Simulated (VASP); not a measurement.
Input of a VASP 6.6.1 run:

File INCAR:

```
  PREC = Accurate
  ENCUT = 600
  EDIFF = 1E-6
  ISMEAR = 0
  SIGMA = 0.1
  LREAL = False
  LASPH = True
  NELM = 120
  ALGO = Normal
  ISIF = 2
  LWAVE = False
  LCHARG = True
  GGA = PE
  LELF = True
  LVHAR = True
  NBANDS = 15
  GGA_COMPAT = False
```

Contents of KPOINTS:

```
Automatic mesh
0
Gamma
  6 6 6
```

The input POSCAR:

```
TaN
1.0
    0.0000000000      2.2113230000      2.2113230000
    2.2113230000      0.0000000000      2.2113230000
    2.2113230000      2.2113230000      0.0000000000
Ta N
1 1
Direct
    0.5000000000      0.5000000000      0.5000000000
    0.0000000000      0.0000000000      0.0000000000
```

Potentials or basis: VASP PAW PBE potentials, release 64 (Ta_pv, N).

Launch:

```sh
$ cat potpaw_PBE.64/Ta_pv/POTCAR potpaw_PBE.64/N/POTCAR > POTCAR
$ mpirun -np 1 vasp_std > vasp.out
```

Predict the pressure.

-0.1 GPa.

Estimate the band gap on the k mesh.

zero (bands 8 and 9 overlap by 3.91 eV).

Caveat: the k points lie up to 0.41 Å⁻¹ apart, too coarse for converged energies and pressures of a metal; spin-orbit coupling is left out, which moves the levels of the heavy elements.

Timing: the PBE single point behind this (2 atoms in its input) took 18 s of wall time on one MPI rank of Intel Xeon 8481C. The host was shared, so the time is rough.
